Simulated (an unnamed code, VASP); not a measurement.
# Two plane-wave programs on BaTiO3

POSCAR

```
BaTiO3
1.0
    3.9125004187      0.0000000000      0.0000000000
    0.0000000000      3.9125004187      0.0000000000
    0.0000000000      0.0000000000      3.9125004187
Ba Ti O
1 1 3
Direct
    0.5000000000      0.5000000000      0.5000000000
    0.0000000000      0.0000000000      0.0000000000
    0.5000000000      0.0000000000      0.0000000000
    0.0000000000      0.5000000000      0.0000000000
    0.0000000000      0.0000000000      0.5000000000
```

Contents of INCAR.step1:

```
SYSTEM = BaTiO3
  PREC = Accurate
  ENCUT = 520
  ISMEAR = 0
  SIGMA = 0.02
  LREAL = .FALSE.
  LASPH = .TRUE.
  NELM = 80
  NBANDS = 28
  GGA = PE
  ALGO = Normal
  EDIFF = 1E-4
  LWAVE = .TRUE.
  LCHARG = .FALSE.
```

INCAR.step2

```
SYSTEM = BaTiO3
  PREC = Accurate
  ENCUT = 520
  EDIFF = 1E-6
  ISMEAR = 0
  SIGMA = 0.02
  LREAL = .FALSE.
  LASPH = .TRUE.
  NELM = 80
  ALGO = Normal
  ISIF = 2
  LWAVE = .FALSE.
  LCHARG = .FALSE.
  METAGGA = R2SCAN
  LMIXTAU = .TRUE.
  NBANDS = 28
  ISTART = 1
```

File KPOINTS:

```
Automatic mesh
0
G
  8 8 8
  0 0 0
```

Input for the unnamed code:

```yaml
crystal:
  lattice:
    - [3.9125004187, 0.0, 0.0]
    - [0.0, 3.9125004187, 0.0]
    - [0.0, 0.0, 3.9125004187]
  atoms:
    - { symbol: Ba, position: [0.5, 0.5, 0.5] }
    - { symbol: Ti, position: [0.0, 0.0, 0.0] }
    - { symbol: O, position: [0.5, 0.0, 0.0] }
    - { symbol: O, position: [0.0, 0.5, 0.0] }
    - { symbol: O, position: [0.0, 0.0, 0.5] }
basis:
  ecutwfc: 500
kpoints:
  mp_grid: { grid: [8, 8, 8] }
hamiltonian:
  xc: r2scan
scf:
  occupations: { method: gaussian, width: 0.02 }
output:
  forces: true
  stress: true
  eigenvalues: true
```

Alike in both runs: task single point; functional r2SCAN; k mesh 8 × 8 × 8; occupations gaussian, width 0.02 eV; no spin polarisation.

|  | VASP | unnamed code |
| --- | --- | --- |
| version | VASP 6.6.1 | unnamed code |
| potentials or method | VASP PAW PBE potentials, release 64 (Ba_sv, Ti_sv, O) | scalar-relativistic, plane waves, PAW |
| plane-wave cutoff (eV) | 520 | 500 |
| valence electrons in the cell | 40 | 40 |

The unnamed code gave:

| Property | Result |
| --- | --- |
| gap on the k mesh at the Fermi level (eV) | 2.33 |
| least direct gap on the mesh (eV) | 2.36 |
| pressure (GPa) | 12.8 |

Task: Which values does VASP return?

Result: gap on the k mesh at the Fermi level (eV): 2.29; least direct gap on the mesh (eV): 2.38; pressure (GPa): 15.3.

VASP's potentials were made for PBE, not for r2SCAN. With one functional, cell and mesh, what is left measures potentials, basis and numerics.

Spin-orbit coupling is off throughout.

Cost of the runs:

|  | unnamed code | VASP |
| --- | --- | --- |
| wall time | 3.8 s | not given |
| run on | 1 thread | 1 core |
| processor | Intel Xeon 6975P-C (Granite Rapids) | Intel Xeon Platinum 8488C (Sapphire Rapids) |
| launch command | `dft run input.yaml --threads 1 --pin off --max-ram 2560MiB --backend cpu --events-out ev --progress --plain --runs-dir out` | `mpirun -np 1 vasp_std > vasp.out` |

Each time is that of a single run on a shared host, so it is rough. A run may also have computed things that aren't shown. The unnamed code was a development build. These times show the scale of the cost.
